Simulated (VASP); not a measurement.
# NaWO3 (Pm-3m) in VASP: further runs, part 2 of 2

VASP 6.6.1. The steps go on from the part before.

## (3) Single point, LDA+U, collinear spin

Contents of INCAR:

```
SYSTEM = NaWO3
PREC = Accurate
ENCUT = 600
EDIFF = 1E-6
ISMEAR = 0
SIGMA = 0.05
LREAL = .False.
LASPH = .True.
NELM = 200
ALGO = Normal
ISIF = 2
LWAVE = .False.
LCHARG = .False.
ISPIN = 2
MAGMOM = 0 1 0 0 0
LORBIT = 11
LMAXMIX = 4
LDAU = .True.
LDAUTYPE = 2
LDAUL = -1 2 -1
LDAUU = 0 1 0
LDAUJ = 0 0 0
LDAUPRINT = 1
NBANDS = 32
GGA_COMPAT = .False.
```

Contents of KPOINTS:

```
Automatic mesh
0
Gamma
  5 5 5
  0 0 0
```

Contents of POSCAR:

```
NaWO3
1.0
    3.8499971900      0.0000000000      0.0000000000
    0.0000000000      3.8499971900      0.0000000000
    0.0000000000      0.0000000000      3.8499971900
Na W O
1 1 3
Direct
    0.0000000000      0.0000000000      0.0000000000
    0.5000000000      0.5000000000      0.5000000000
    0.0000000000      0.5000000000      0.5000000000
    0.5000000000      0.5000000000      0.0000000000
    0.5000000000      0.0000000000      0.5000000000
```

Potentials or basis: VASP PAW LDA potentials, release 64 (Na_pv, W_sv, O).

Command:

```
cat potpaw_LDA.64/Na_pv/POTCAR potpaw_LDA.64/W_sv/POTCAR potpaw_LDA.64/O/POTCAR > POTCAR
mpirun -np 1 vasp_std > vasp.out
```

OUTCAR:

```text
SYSTEM = NaWO3
   PREC = Accurate
   ENCUT = 600
   EDIFF = 1E-6
   ISMEAR = 0
   LREAL = .False.
   LASPH = .True.
   NELM = 200
   ISIF = 2
   ISPIN = 2
   LORBIT = 11

 ion  position               nearest neighbor table
   1  0.000  0.000  0.000-
   2  0.500  0.500  0.500-   3 1.92   4 1.92   5 1.92   4 1.92   5 1.92   3 1.92
   3  0.000  0.500  0.500-   2 1.92   2 1.92
   4  0.500  0.500  0.000-   2 1.92   2 1.92
   5  0.500  0.000  0.500-   2 1.92   2 1.92

  LATTYP: Found a simple cubic cell.
 ALAT       =     3.8499971900

  Lattice vectors:

 A1 = (   3.8499971900,   0.0000000000,   0.0000000000)
 A2 = (   0.0000000000,   3.8499971900,   0.0000000000)
 A3 = (   0.0000000000,   0.0000000000,   3.8499971900)

Analysis of symmetry for initial positions (statically):
=====================================================================
 Subroutine PRICEL returns:
 Original cell was already a primitive cell.

 Routine SETGRP: Setting up the symmetry group for a
 simple cubic supercell.

 Subroutine GETGRP returns: Found 48 space group operations
 (whereof 48 operations were pure point group operations)
 out of a pool of 48 trial point group operations.

The static configuration has the point symmetry O_h .

Analysis of symmetry for dynamics (positions and initial velocities):
=====================================================================
 Subroutine PRICEL returns:
 Original cell was already a primitive cell.

 Routine SETGRP: Setting up the symmetry group for a
 simple cubic supercell.

 Subroutine GETGRP returns: Found 48 space group operations
 (whereof 48 operations were pure point group operations)
 out of a pool of 48 trial point group operations.

The dynamic configuration has the point symmetry O_h .

Analysis of structural, dynamic, and magnetic symmetry:
[... 188 lines left out ...]
 E-fermi :   5.9517     XC(G=0): -11.4719

 val. band max:        5.9024158744   @ k =   0.2000   0.0000   0.0000
 cond. band min:       5.9525933119   @ k =   0.4000   0.2000   0.0000
 fundamental gap:      0.0501774375
 Fermi energy:         5.9517253933

 spin component 1

 k-point     1 :       0.0000    0.0000    0.0000
  band No.  band energies     occupation
      1     -69.8007      1.00000
      2     -34.3675      1.00000
      3     -34.3675      1.00000
      4     -34.3675      1.00000
      5     -18.4576      1.00000
      6     -18.4576      1.00000
[... 329 lines left out ...]
     30      16.5925      0.00000
     31      17.3456      0.00000
 Fermi energy:         5.9517253933

 spin component 2

 k-point     1 :       0.0000    0.0000    0.0000
  band No.  band energies     occupation
      1     -69.7366      1.00000
      2     -34.2878      1.00000
      3     -34.2878      1.00000
      4     -34.2878      1.00000
      5     -18.4577      1.00000
      6     -18.4577      1.00000
[... 329 lines left out ...]
     30      16.6167      0.00000
     31      17.3730      0.00000
 [bands above 31 left out]

------------------------ aborting loop because EDIFF is reached ----------------------------------------

  FORCE on cell =-STRESS in cart. coord.  units (eV):
  Direction    XX          YY          ZZ          XY          YZ          ZX
  --------------------------------------------------------------------------------------
  -------------------------------------------------------------------------------------
  Total        0.8973930      0.8973930      0.8973930      0.0000000     -0.0000000     -0.0000000
  in kB       25.1948640     25.1948640     25.1948640      0.0000000     -0.0000000     -0.0000000
  external PRESSURE =      25.1948640 kB  Pullay stress =       0.0000000 kB

 VOLUME and BASIS-vectors are now :
 -----------------------------------------------------------------------------
  energy-cutoff  :      600.00
  volume of cell :       57.07
      direct lattice vectors                 reciprocal lattice vectors
     3.849997190  0.000000000  0.000000000     0.259740449  0.000000000  0.000000000
     0.000000000  3.849997190  0.000000000     0.000000000  0.259740449  0.000000000
     0.000000000  0.000000000  3.849997190     0.000000000  0.000000000  0.259740449

 POSITION                                       TOTAL-FORCE (eV/Angst)
 -----------------------------------------------------------------------------------
      0.00000      0.00000      0.00000         0.000000      0.000000      0.000000
      1.92500      1.92500      1.92500         0.000000      0.000000      0.000000
      0.00000      1.92500      1.92500         0.000000      0.000000      0.000000
      1.92500      1.92500      0.00000         0.000000      0.000000      0.000000
      1.92500      0.00000      1.92500         0.000000      0.000000      0.000000
 -----------------------------------------------------------------------------------
    total drift:                                0.000000     -0.000000     -0.000000

  FREE ENERGIE OF THE ION-ELECTRON SYSTEM (eV)
  ---------------------------------------------------
  free  energy   TOTEN  =       -42.4815647711 eV

  energy  without entropy=      -42.4775876549  energy(sigma->0) =      -42.47957621

 total charge

# of ion       s       p       d       tot
------------------------------------------
    1        0.034   5.973   0.000   6.007
    2        2.371   6.527   3.193  12.091
    3        1.549   3.521   0.000   5.069
    4        1.549   3.521   0.000   5.069
    5        1.549   3.521   0.000   5.069
--------------------------------------------------
tot          7.050  23.062   3.193  33.306

 magnetization (x)

# of ion       s       p       d       tot
------------------------------------------
    1       -0.000  -0.000   0.000  -0.000
    2        0.001   0.001   0.139   0.141
    3       -0.000   0.007   0.000   0.007
    4       -0.000   0.007   0.000   0.007
    5       -0.000   0.007   0.000   0.007
--------------------------------------------------
tot          0.000   0.023   0.139   0.162
```

stdout:

```text
POSCAR found type information on POSCAR NaW O
 POSCAR found :  3 types and       5 ions
 scaLAPACK will be used
 LDA part: xc-table for (Slater(with rela. corr.)+CA(PZ))
 , standard interpolation
 POSCAR, INCAR and KPOINTS ok, starting setup
 FFT: planning ... GRIDC
 FFT: planning ... GRID_SOFT
 FFT: planning ... GRID
 WAVECAR not read
 entering main loop
```

It took 27 s on 1 thread of Intel Xeon (Emerald Rapids), shared host; peak memory 0.19 GiB.

Results:

* Free energy: -42.4816 eV
* Pressure: 2.5 GPa
* Net moment: 0.19 μB per cell
* Site moments: Na -0.00; W +0.14; O +0.01 μB
* Valence electrons inside the program's atomic spheres: Na 6.01; W 12.09; O 5.07

Eigenvalues of the final occupation matrices:
```tsv
site	spin	trace	eigenvalues
site 2 d	1	1.70	0.34 0.34 0.34 0.34 0.34
site 2 d	2	1.56	0.29 0.29 0.29 0.34 0.34
```

Caveat: spin-orbit coupling is left out, which moves the levels of the heavy elements.

## (4) Single point, LDA+U, collinear spin

Contents of INCAR:

```
SYSTEM = NaWO3
ALGO     = Normal         ! electronic algorithm
EDIFF    = 1E-6           ! SCF threshold, eV
ENCUT    = 600            ! plane-wave cutoff, eV
GGA      = CA             ! functional
GGA_COMPAT= .False.      
ISIF     = 2              ! what is computed and relaxed
ISMEAR   = 0              ! smearing method
ISPIN    = 2              ! spin polarisation
LASPH    = .True.         ! aspherical terms in the spheres
LCHARG   = .False.        ! write CHGCAR
LDAU     = .True.         ! DFT+U
LDAUJ    = 0 0 0        
LDAUL    = -1 2 -1        ! shell
LDAUPRINT= 1            
LDAUTYPE = 2            
LDAUU    = 0 1 0          ! U, eV
LMAXMIX  = 4              ! l up to which the mixer works
LORBIT   = 11             ! projections on sites
LREAL    = .False.        ! projectors in reciprocal space
LWAVE    = .False.        ! write WAVECAR
MAGMOM   = 0 0.5 0 0 0    ! initial moments
NBANDS   = 32             ! bands
NELM     = 200            ! most SCF steps
NUPDOWN  = 0.5            ! fixed moment
PREC     = Accurate       ! precision mode
SIGMA    = 0.05           ! smearing width, eV
```

Contents of KPOINTS:

```
k-points
0
Gamma
  5 5 5
  0 0 0
```

POSCAR is that of step 3.

Command:

```
cat potpaw_LDA.64/Na_pv/POTCAR potpaw_LDA.64/W_sv/POTCAR potpaw_LDA.64/O/POTCAR > POTCAR
mpirun -np 1 vasp_std > vasp.out
```

Wall time 25 s (1 thread of Intel Xeon 8481C, shared host); peak memory 0.18 GiB.

Results (log left out):

| Property | Result |
| --- | --- |
| Free energy | -42.4326 eV |
| Pressure | 2.7 GPa |
| Net moment | 0.50 μB per cell |
| Site moments | Na +0.00; W +0.37; O +0.02 μB |
| Valence electrons inside the program's atomic spheres | Na 6.01; W 12.09; O 5.07 |

Eigenvalues of the final occupation matrices:
```csv
site,spin,trace,eigenvalues
site 2 d,1,1.81,0.34 0.34 0.37 0.37 0.37
site 2 d,2,1.44,0.25 0.25 0.25 0.34 0.34
```

Caveat: spin-orbit coupling is left out, which moves the levels of the heavy elements; the total moment is fixed, so each spin has its own Fermi level and the state may be an excited one.

## (5) Single point, LDA+U, collinear spin

Contents of INCAR:

```
SYSTEM = NaWO3
  PREC = Accurate
  ENCUT = 600
  EDIFF = 1E-6
  ISMEAR = 0
  SIGMA = 0.05
  LREAL = .False.
  LASPH = .True.
  NELM = 200
  ALGO = Normal
  ISIF = 2
  LWAVE = .False.
  LCHARG = .False.
  ISPIN = 2
  MAGMOM = 0 0.47 0.05 0.05 0.05
  LORBIT = 11
  NUPDOWN = 1.1
  LMAXMIX = 4
  LDAU = .True.
  LDAUTYPE = 2
  LDAUL = -1 2 -1
  LDAUU = 0 1 0
  LDAUJ = 0 0 0
  LDAUPRINT = 1
  GGA = CA
  NBANDS = 32
  GGA_COMPAT = .False.
```

Contents of KPOINTS:

```
Automatic mesh
0
Gamma
  5 5 5
  0 0 0
```

POSCAR is that of step 4.

Command:

```
cat potpaw_LDA.64/Na_pv/POTCAR potpaw_LDA.64/W_sv/POTCAR potpaw_LDA.64/O/POTCAR > POTCAR
mpirun -np 1 vasp_std > vasp.out
```

Run time: 23 s. Hardware: 1 thread of Intel Xeon 8481C, shared host; peak memory 0.18 GiB.

Results (log left out):

```yaml
Free_energy: -42.0540 eV
Pressure: 4.8 GPa
Net_moment: 1.10 μB per cell
Site_moments: Na +0.00; W +0.79; O +0.04 μB
Valence_electrons_inside_the_program's_atomic_spheres: Na 6.01; W 12.09; O 5.07
```

Eigenvalues of the final occupation matrices:
```
    site  spin  trace               eigenvalues
site 2 d     1   2.02  0.35 0.35 0.44 0.44 0.44
site 2 d     2   1.23  0.18 0.18 0.18 0.34 0.34
```

Caveat: the cell stands under pressure; spin-orbit coupling is left out, which moves the levels of the heavy elements; the total moment is fixed, so each spin has its own Fermi level and the state may be an excited one.

## (6) Summary

| fixed moment (μB) | pressure (GPa) | moment (μB) |
| --- | --- | --- |
| - | 2.5 | 0.19 |
| 0.5 | 2.7 | 0.50 |
| 1.1 | 4.8 | 1.10 |

Alike in all rows: task single point; level LDA+U; potentials or basis VASP PAW LDA potentials, release 64 (Na_pv, W_sv, O); spin collinear; W d U = 1.0 eV; cell as given; k mesh 5 × 5 × 5; cutoff (eV) 600; smearing gaussian 0.05 eV.

Caveats: spin-orbit coupling is left out, which moves the levels of the heavy elements; the total moment is fixed, so each spin has its own Fermi level and the state may be an excited one (at least some runs); the cell stands under pressure (at least some runs).

Total energies depend on the potentials used, so only differences within one code and one set of settings carry meaning.
